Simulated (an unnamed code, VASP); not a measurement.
## One calculation of H2RuCl, two programs

```
CELL_PARAMETERS angstrom
3.53851 0.00000 0.00000
0.00000 3.53851 0.00000
0.00000 0.00000 11.50913
ATOMIC_POSITIONS crystal
H 0.00000 0.50000 0.07626
H 0.50000 0.00000 0.92374
H 0.00000 0.50000 0.51085
H 0.50000 0.00000 0.48915
Ru 0.00000 0.00000 0.00000
Ru 0.50000 0.50000 0.00000
Cl 0.00000 0.50000 0.62351
Cl 0.50000 0.00000 0.37649
```

Change from the starting cell: species swapped into the ScNiC2 type (P4/nmm, No. 129).

Alike in both runs: functional PBE; k mesh 10 × 10 × 4; occupations gaussian, width 0.1 eV; no spin polarisation.

The unnamed code relaxed the structure, and its values are those at the end. VASP's run is a single point on that final structure, the one shown.

|  | VASP | unnamed code |
| --- | --- | --- |
| version | VASP 6.6.1 | unnamed code |
| potentials or method | VASP PAW PBE potentials, release 64 (H, Ru_pv, Cl) | scalar-relativistic, plane waves, PAW |
| plane-wave cutoff (eV) | 520 | 420 |
| valence electrons in the cell | 46 | 50 |

```csv
,VASP,unnamed code,unnamed code less VASP
gap on the k mesh at the Fermi level (eV),none,none,-
pressure (GPa),-0.2,0.0,+0.20
rms of the force components (eV/Å),0.048,0.000,-0.0477
```

A gap of «none» marks a metal or a gap that the smearing closes. VASP's potentials hold 46 valence electrons a cell and the unnamed code's 50, so a difference there can come from the potentials and not from the codes.

How long it took:

- unnamed code: 30 s of wall time on 1 thread of an Arm Neoverse V2, started by `dft run input.yaml --threads 1 --pin off --max-ram 2560MiB --backend cpu --events-out ev --progress --plain --runs-dir out`.

Each time is that of a single run on a shared host, so it is rough. The unnamed code's time covers its whole relaxation, of 2 steps. The unnamed code was a development build.
